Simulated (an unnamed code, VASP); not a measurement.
**One calculation of Ba2SO, two programs**

```xyz
4
Lattice="4.2930 0.0000 0.0000 0.0000 4.2930 0.0000 0.0000 0.0000 6.0775" Properties=species:S:1:pos:R:3 pbc="T T T"
O     0.0000    0.0000    0.0000
Ba    0.0000    0.0000    3.0388
Ba    2.1465    2.1465    0.0000
S     2.1465    2.1465    3.0388
```

Alike in both runs: task single point; functional PBE; k mesh 6 × 6 × 4; non-collinear spin, spin-orbit coupling.

|  | VASP | unnamed code |
| --- | --- | --- |
| version | VASP 6.6.1 | unnamed code |
| potentials or method | VASP PAW PBE potentials, release 64 (O, Ba_sv, S) | plane waves, PAW |
| plane-wave cutoff (eV) | 520 | 420 |
| occupations | gaussian, width 0.01 eV | fixed |
| valence electrons in the cell | 32 | 32 |

The unnamed code gave:

```
pressure (GPa) : 0.4
```

Question: Which values does VASP return?

Answer: Pressure (GPa): 1.2.

The unnamed code's warnings: metallic iterate.
